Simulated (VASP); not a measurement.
# AlIn15P15 (a cell with a defect) in VASP: single point with HSE06

Aim: the single point of AlIn15P15 (a cell with a defect) with HSE06.

All numbers are computed with VASP 6.6.1; they aren't measurements. Logs are shortened: lines on timing, memory, paths and dates and some standing lists are left out, and cuts for length are marked.

### 1 The cell of the first run

The cell holds a defect, 31 atoms: a = 10.233 Å, b = 10.233 Å, c = 10.233 Å, α = 109.47°, β = 109.47°, γ = 109.47°.

### 2 Single point, HSE06

File POSCAR:

```
AlIn15P15
1.0
   -5.9082634700      5.9082634700     -5.9082634700
    5.9082634700      5.9082634700      5.9082634700
    5.9082634700     -5.9082634700     -5.9082634700
In Al P
15 1 15
Direct
   -0.0026961000      0.0087592200      0.0048248700
    0.0069938300      0.2613980400      0.7525541000
   -0.0023990100      0.5029073100      0.5001942300
   -0.0505491700      0.7053337100      0.1997785100
    0.2498559600      0.0057410200      0.8006049800
    0.2496102900      0.5029535800      0.2484074300
    0.2497845000      0.7520378300      0.0013426500
    0.5502935100      0.0054694800      0.5001885900
    0.5021218400      0.2611887800      0.2573376300
    0.4926820100      0.5041323300     -0.0044302300
    0.5014003700      0.7547364300      0.7519629500
    0.7545963900      0.0090220500      0.2478151800
    0.7486326800      0.2508804400     -0.0009743600
    0.7449568600      0.5040266200      0.7430408000
    0.7510591100      0.7521928900      0.5001900800
    0.2497930400      0.3146834000      0.5001860000
   -0.0050950700      0.0073857300      0.7510385900
    0.0007682000      0.5008924800      0.2513752200
   -0.0011164000      0.7563147400     -0.0057074400
    0.0100673700      0.2549038000      0.5001782500
    0.2497487000      0.2546583000      0.2603809500
    0.2497990700      0.5059850500      0.0027232100
    0.2495916700      0.7497114400      0.7490052800
    0.5006002900      0.0072076500      0.2452651600
    0.5047805500      0.2622082700      0.0060779300
    0.4895429100      0.4944629500      0.7399935300
    0.4986765300      0.7495913800      0.5001822000
    0.7472601700      0.0034510500     -0.0023401500
    0.7555431100      0.2621308700      0.7551116400
    0.7519770400      0.5060185500      0.5001947300
    0.7440670800      0.7565444700      0.2493476500
```

File INCAR.step1:

```
SYSTEM = AlIn15P15
ALGO = Normal ; EDIFF = 1E-5
ENCUT = 400 ; GGA = PE
GGA_COMPAT = .False. ; ISIF = 2
ISMEAR = -1 ; LASPH = .True.
LCHARG = .False. ; LREAL = Auto
LWAVE = .True. ; NBANDS = 158
NELECT = 270.0 ; NELM = 120
PREC = Accurate ; SIGMA = 0.01
```

File INCAR.step2:

```
SYSTEM = AlIn15P15
ALGO = Normal ; EDIFF = 1E-6
ENCUT = 400 ; GGA = PE
GGA_COMPAT = .False. ; HFSCREEN = 0.2079
ISIF = 2 ; ISMEAR = -1
ISTART = 1 ; LASPH = .True.
LCHARG = .False. ; LHFCALC = .True.
LREAL = Auto ; LWAVE = .False.
NBANDS = 158 ; NELECT = 270.0
NELM = 120 ; PREC = Accurate
PRECFOCK = Fast ; SIGMA = 0.01
```

File KPOINTS:

```
Automatic mesh
0
Gamma
  1 1 1
  0.25 0.25 0.25
```

Potentials or basis: VASP PAW PBE potentials, release 64 (In_d, Al, P).

Run with:

```sh
> cat potpaw_PBE.64/In_d/POTCAR potpaw_PBE.64/Al/POTCAR potpaw_PBE.64/P/POTCAR > POTCAR
> cp INCAR.step1 INCAR
> mpirun -np 1 vasp_std > vasp.out
> cp INCAR.step2 INCAR
> mpirun -np 1 vasp_std > vasp.out
```

OUTCAR:

```text
SYSTEM = AlIn15P15
   EDIFF = 1E-6
   ENCUT = 400
   GGA = PE
   HFSCREEN = 0.2079
   ISIF = 2
   ISMEAR = -1
   ISTART = 1
   LASPH = .True.
   LHFCALC = .True.
   LREAL = Auto
   NELECT = 270.0
   NELM = 120
   PREC = Accurate
   PRECFOCK = Fast

 ion  position               nearest neighbor table
   1  0.997  0.009  0.005-  28 2.52  19 2.56  21 2.57  17 2.58   5 3.83
   2  0.007  0.261  0.753-  22 2.52  17 2.56  20 2.57  29 2.58   8 3.83
   3  0.998  0.503  0.500-  30 2.52  23 2.55  18 2.55  20 2.58
   4  0.949  0.705  0.200-  19 2.49  18 2.49  31 2.49  13 3.81  14 3.83  10 3.83
   5  0.250  0.006  0.801-  25 2.49  23 2.49  17 2.49   7 3.81   9 3.83   1 3.83
   6  0.250  0.503  0.248-  22 2.53  18 2.55  27 2.55  21 2.58
   7  0.250  0.752  0.001-  22 2.52  24 2.56  19 2.56  23 2.57   5 3.81
   8  0.550  0.005  0.500-  27 2.49  24 2.49  29 2.49  15 3.81  12 3.83   2 3.83
   9  0.502  0.261  0.257-  30 2.52  24 2.56  21 2.57  25 2.58   5 3.83
  10  0.493  0.504  0.996-  22 2.52  25 2.56  26 2.57  31 2.58   4 3.83
  11  0.501  0.755  0.752-  28 2.53  23 2.55  27 2.55  26 2.58
  12  0.755  0.009  0.248-  28 2.52  31 2.56  20 2.57  24 2.58   8 3.83
  13  0.749  0.251  0.999-  28 2.52  29 2.56  25 2.56  18 2.57   4 3.81
  14  0.745  0.504  0.743-  30 2.52  29 2.56  26 2.57  19 2.58   4 3.83
  15  0.751  0.752  0.500-  30 2.52  31 2.56  17 2.56  27 2.57   8 3.81
  16  0.250  0.315  0.500-  20 2.32  26 2.32  21 2.32
  17  0.995  0.007  0.751-   5 2.49   2 2.56  15 2.56   1 2.58
  18  0.001  0.501  0.251-   4 2.49   6 2.55   3 2.55  13 2.57
  19  0.999  0.756  0.994-   4 2.49   1 2.56   7 2.56  14 2.58
  20  0.010  0.255  0.500-  16 2.32   2 2.57  12 2.57   3 2.58
  21  0.250  0.255  0.260-  16 2.32   9 2.57   1 2.57   6 2.58
  22  0.250  0.506  0.003-   2 2.52  10 2.52   7 2.52   6 2.53
  23  0.250  0.750  0.749-   5 2.49  11 2.55   3 2.55   7 2.57
  24  0.501  0.007  0.245-   8 2.49   9 2.56   7 2.56  12 2.58
  25  0.505  0.262  0.006-   5 2.49  10 2.56  13 2.56   9 2.58
  26  0.490  0.494  0.740-  16 2.32  14 2.57  10 2.57  11 2.58
  27  0.499  0.750  0.500-   8 2.49  11 2.55   6 2.55  15 2.57
  28  0.747  0.003  0.998-  12 2.52   1 2.52  13 2.52  11 2.53
  29  0.756  0.262  0.755-   8 2.49  14 2.56  13 2.56   2 2.58
  30  0.752  0.506  0.500-   9 2.52  14 2.52  15 2.52   3 2.52
  31  0.744  0.757  0.249-   4 2.49  12 2.56  15 2.56  10 2.58

  LATTYP: Found a body centered cubic cell.
 ALAT       =    11.8165269400

  Lattice vectors:

 A1 = (  -5.9082634700,   5.9082634700,  -5.9082634700)
 A2 = (   5.9082634700,   5.9082634700,   5.9082634700)
 A3 = (   5.9082634700,  -5.9082634700,  -5.9082634700)

Analysis of symmetry for initial positions (statically):
=====================================================================
 Subroutine PRICEL returns:
 Original cell was already a primitive cell.

 Routine SETGRP: Setting up the symmetry group for a
 body centered cubic supercell.

 Subroutine GETGRP returns: Found  1 space group operations
 (whereof  1 operations were pure point group operations)
 out of a pool of 48 trial point group operations.

The static configuration has the point symmetry C_1 .

Analysis of symmetry for dynamics (positions and initial velocities):
=====================================================================
 Subroutine PRICEL returns:
 Original cell was already a primitive cell.

 Routine SETGRP: Setting up the symmetry group for a
 body centered cubic supercell.

 Subroutine GETGRP returns: Found  1 space group operations
 (whereof  1 operations were pure point group operations)
 out of a pool of 48 trial point group operations.

The dynamic configuration has the point symmetry C_1 .

 Subroutine INISYM returns: Found  1 space group operations
 (whereof  1 operations are pure point group operations),
 and found     1 'primitive' translations

----------------------------------------------------------------------------------------

                                     Primitive cell

  volume of cell :     824.9727

  direct lattice vectors                    reciprocal lattice vectors
    -5.908263470  5.908263470 -5.908263470     0.000000000  0.084627235 -0.084627235
     5.908263470  5.908263470  5.908263470     0.084627235  0.084627235  0.000000000
     5.908263470 -5.908263470 -5.908263470     0.084627235  0.000000000 -0.084627235

  length of vectors
    10.233412515 10.233412515 10.233412515     0.119680983  0.119680983  0.119680983

  position of ions in fractional coordinates (direct lattice)
     0.997303900  0.008759220  0.004824870
     0.006993830  0.261398040  0.752554100
     0.997600990  0.502907310  0.500194230
     0.949450830  0.705333710  0.199778510
     0.249855960  0.005741020  0.800604980
     0.249610290  0.502953580  0.248407430
[... 23 lines left out ...]
     0.751977040  0.506018550  0.500194730
     0.744067080  0.756544470  0.249347650

  ion indices of the primitive-cell ions
   primitive index   ion index
                 1           1
                 2           2
                 3           3
                 4           4
                 5           5
                 6           6
[... 23 lines left out ...]
                30          30
                31          31

----------------------------------------------------------------------------------------

 KPOINTS: Automatic mesh

Automatic generation of k-mesh.
 Grid dimensions read from file:
 generate k-points for:    1    1    1

 Generating k-lattice:

  Cartesian coordinates                     Fractional coordinates (reciprocal lattice)
     0.000000000  0.084627235 -0.084627235     1.000000000  0.000000000  0.000000000
     0.084627235  0.084627235  0.000000000     0.000000000  1.000000000  0.000000000
     0.084627235  0.000000000 -0.084627235     0.000000000  0.000000000  1.000000000

  Length of vectors
     0.119680983  0.119680983  0.119680983

  Shift w.r.t. Gamma in fractional coordinates (k-lattice)
     0.250000000  0.250000000  0.250000000

 Subroutine IBZKPT returns following result:
 ===========================================

 Found      1 irreducible k-points:

 Following reciprocal coordinates:
            Coordinates               Weight
  0.250000  0.250000  0.250000      2.000000
   k-points           NKPTS =      1   k-points in BZ     NKDIM =      2   number of bands    NBANDS=    158
   number of dos      NEDOS =    301   number of ions     NIONS =     31
   total plane-waves  NPLWV = 343000
   dimension x,y,z NGX =    70 NGY =   70 NGZ =   70
   dimension x,y,z NGXF=   140 NGYF=  140 NGZF=  140
   ions per type =              15   1  15
   NGX,Y,Z   is equivalent  to a cutoff of  11.37, 11.37, 11.37 a.u.
   NGXF,Y,Z  is equivalent  to a cutoff of  22.74, 22.74, 22.74 a.u.
 SYSTEM =  AlIn15P15
   PREC   = accura    normal or accurate (medium, high low for compatibility)
   ISTART =      1    job   : 0-new  1-cont  2-samecut
   ICHARG =      0    charge: 1-file 2-atom 10-const
   ISPIN  =      1    spin polarized calculation?
   LNONCOLLINEAR =      F non collinear calculations
   LSORBIT =      F    spin-orbit coupling
   LASPH  =      T    aspherical Exc in radial PAW
   ENCUT  =  400.0 eV  29.40 Ry    5.42 a.u.  16.69 16.69 16.69*2*pi/ulx,y,z
   NELM   =    120;   NELMIN=  2; NELMDL=  0     # of ELM steps
   EDIFF  = 0.1E-05   stopping-criterion for ELM
   LREAL  =      T    real-space projection
   EDIFFG = 0.1E-04   stopping-criterion for IOM
   NSW    =      0    number of steps for IOM
   IBRION =     -1    ionic relax: 0-MD 1-quasi-New 2-CG
   NFREE  =      0    steps in history (QN), initial steepest desc. (CG)
   ISIF   =      2    stress and relaxation
   ISYM   =      3    0-nonsym 1-usesym 2-fastsym
   POTIM  = 0.5000    time-step for ionic-motion
   TEBEG  =    0.0;   TEEND  =   0.0 temperature during run
   PSTRESS=    0.0 pullay stress
   NELECT =     270.0000    total number of electrons
   NUPDOWN=      -1.0000    fix difference up-down
   EMIN   =  10.00;   EMAX   =-10.00  energy-range for DOS
   EFERMI =   0.00;   METHOD = LEGACY
   ISMEAR =    -1;   SIGMA  =   0.01  broadening in eV -4-tet -1-fermi 0-gaus
   EFERMI_NEDOS =   21; number of points for ismear=-14 and -15
   IALGO  =     38    algorithm
   IMIX   =      1    mixing-type and parameters
     AMIX     =   0.40;   BMIX     =  1.00
     AMIX_MAG =   1.60;   BMIX_MAG =  1.00
  volume/ion in A,a.u.               =      26.61       179.59
  Fermi-wavevector in a.u.,A,eV,Ry     =   1.128192  2.131973 17.317720  1.272817
  Thomas-Fermi vector in A             =   2.264881
   LORBIT       =      0    0 simple, 1 ext, 2 COOP (PROOUT), +10 PAW based schemes
   GGA     = PE    functional components
   LHFCALC =     T    Hartree Fock is set to
   PRECFOCK=fast      Normal, Fast or Accurate (Low or Medium for compatibility)
   ENCUT4O =  -1.0   cutoff for four orbital integrals eV
   NKREDX  =     1    reduce k-point grid by
   NKREDY  =     1    reduce k-point grid by
   NKREDZ  =     1    reduce k-point grid by
   AEXX    =    0.2500 exact exchange contribution
   HFSCREEN=    0.2079 screening length (either q_TF or 0.3 A-1)
   HFSCREENC=   0.2079 screening length for correlation (either q_TF or 0.3 A-1)
   ENCUTFOCK=  -1.0 apply spherical cutoff to Coloumb kernel
   IVDW    =     0    specifies the selected vdW correction
   LEPSILON=     F    determine dielectric tensor
   LRPA    =     F    only Hartree local field effects (RPA)
 non-spin polarized calculation
  energy-cutoff  :      400.00
  volume of cell :      824.97
 maximum number of plane-waves:     14996
 NGX is ok and might be reduce to    70
  NGX = 36; NGY = 36; NGZ = 36

 number of electron     270.0000005 magnetization

 Free energy of the ion-electron system (eV)
  ---------------------------------------------------
  ext. energy  EPLUGINS =         0.00000000
  ---------------------------------------------------
  free energy    TOTEN  =      -166.56589769 eV

  energy without entropy =     -166.56589769  energy(sigma->0) =     -166.56589769

 E-fermi :   3.9504     XC(G=0):  -7.3594

 val. band max:        3.6568766117   @ k =   0.2500   0.2500   0.2500
 cond. band min:       5.8029868515   @ k =   0.2500   0.2500   0.2500
 fundamental gap:      2.1461102398
 Fermi energy:         3.9503803701

 k-point     1 :       0.2500    0.2500    0.2500
  band No.  band energies     occupation
      1     -12.0761      2.00000
      2     -12.0758      2.00000
      3     -12.0747      2.00000
      4     -11.9796      2.00000
      5     -11.9793      2.00000
      6     -11.9773      2.00000
[... 139 lines left out ...]
    146       7.5320      0.00000
    147       7.5325      0.00000
 [bands above 147 left out]

------------------------ aborting loop because EDIFF is reached ----------------------------------------

  FORCE on cell =-STRESS in cart. coord.  units (eV):
  Direction    XX          YY          ZZ          XY          YZ          ZX
  --------------------------------------------------------------------------------------
  -------------------------------------------------------------------------------------
  Total      -25.6060788    -25.6135486    -25.6054032      0.6513290      0.7049340      0.7071878
  in kB      -49.7295016    -49.7440087    -49.7281896      1.2649445      1.3690506      1.3734277
  external PRESSURE =     -49.7339000 kB  Pullay stress =       0.0000000 kB

 VOLUME and BASIS-vectors are now :
 -----------------------------------------------------------------------------
  energy-cutoff  :      400.00
  volume of cell :      824.97
      direct lattice vectors                 reciprocal lattice vectors
    -5.908263470  5.908263470 -5.908263470     0.000000000  0.084627235 -0.084627235
     5.908263470  5.908263470  5.908263470     0.084627235  0.084627235  0.000000000
     5.908263470 -5.908263470 -5.908263470     0.084627235  0.000000000 -0.084627235

 POSITION                                       TOTAL-FORCE (eV/Angst)
 -----------------------------------------------------------------------------------
     -5.81208      5.91558     -5.86909         0.011154     -0.028706      0.025072
      5.94937     -2.86056     -2.94320         0.027099      0.004986     -0.032002
      0.03250      5.91012     -5.87806         0.034712      0.004963      0.034561
     -0.26196      8.59656     -2.62265        -0.071790     -0.076474      0.084154
      3.28789     -3.22005     -6.17248         0.084435     -0.076920     -0.071390
      2.96448      2.97869      0.02916        -0.010760      0.034160      0.033226
[... 23 lines left out ...]
      1.50209      4.47729     -4.40847        -0.005006     -0.013271     -0.004994
      1.54693      7.39280     -1.39949        -0.061016      0.024183     -0.023797
 -----------------------------------------------------------------------------------
    total drift:                                0.001976      0.002615     -0.001674

  FREE ENERGIE OF THE ION-ELECTRON SYSTEM (eV)
  ---------------------------------------------------
  free  energy   TOTEN  =      -166.5658976870 eV

  energy  without entropy=     -166.5658976870  energy(sigma->0) =     -166.56589769
```

Wall time 53 min (1 thread of Intel Xeon 8259CL, shared host); peak memory 0.97 GiB.

What came out:

| Item | Value |
| --- | --- |
| Free energy | -166.5659 eV |
| Largest force | 0.135 eV/Å |

Forces on the atoms (eV/Å):
```
In   0.011 -0.029  0.025
In   0.027  0.005 -0.032
In   0.035  0.005  0.035
In  -0.072 -0.076  0.084
In   0.084 -0.077 -0.071
In  -0.011  0.034  0.033
In  -0.024 -0.018 -0.019
In  -0.067  0.082 -0.067
In   0.010  0.025 -0.030
In   0.025 -0.029  0.011
In   0.033  0.034 -0.010
In  -0.032  0.005  0.027
In  -0.019 -0.018 -0.025
In  -0.030  0.026  0.009
In  -0.017 -0.024 -0.018
Al   0.020  0.026  0.021
P   -0.024  0.024 -0.061
P    0.015  0.016  0.047
P    0.025 -0.057 -0.022
P    0.030  0.011  0.030
P    0.023  0.026  0.035
P   -0.014  0.001  0.000
P    0.047  0.016  0.014
P    0.025 -0.019 -0.063
P   -0.022 -0.058  0.025
P    0.035  0.026  0.022
P    0.017  0.049  0.017
P   -0.001  0.001 -0.014
P   -0.063 -0.019  0.025
P   -0.005 -0.013 -0.005
P   -0.061  0.024 -0.024
```

Caveat: the k points lie up to 0.75 Å⁻¹ apart; the cell carries a net charge on a neutralising background, which shifts energy and pressure; the cell is charged against a uniform background, so pressure and absolute levels hang on convention; the PAW data sets were made with another functional, which shifts forces and pressure a little; spin-orbit coupling is left out, which moves the levels of the heavy elements.
